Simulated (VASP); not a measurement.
Mo4HCS8, 14 atoms in the cell. The cell holds a slab with vacuum, 14 atoms: a = 6.360 Å, b = 6.360 Å, c = 14.150 Å, α = 90.00°, β = 90.00°, γ = 120.00°. 

```yaml
Program: VASP 6.6.1
Task: single point
Functional: PBE
Potentials_or_basis: VASP PAW PBE potentials, release 64 (Mo_sv, S, C, H)
Cutoff: 520 eV
k_mesh: 2 × 2 × 1
Occupations: fermi-dirac, width 0.05 eV
Spin: collinear spin, zero start
Starting_moments: "[0.0, 0.0, 0.0, 0.0, 0.0, 0.0, 0.0, 0.0, 0.0, 0.0, 0.0, 0.0, 0.0, 0.0] μB"
Dipole_correction: no
Further_INCAR_settings: ALGO = Normal; EDIFF = 1e-06; NBANDS = 72; NELMDL = -8
```

Potentials or basis: VASP PAW PBE potentials, release 64 (Mo_sv, S, C, H).

Launch:

```sh
$ cat potpaw_PBE.64/Mo_sv/POTCAR potpaw_PBE.64/S/POTCAR potpaw_PBE.64/C/POTCAR potpaw_PBE.64/H/POTCAR > POTCAR
$ mpirun -np 1 vasp_std > vasp.out
```

Hardware: 1 thread of Intel Xeon 8259CL (shared host).

Task: How long does it take, and how much memory?

Result: Run time: 23 min on 1 thread of Intel Xeon 8259CL, on a shared host, peak memory 0.85 GiB. Counts: scf iterations 29, k points 4.
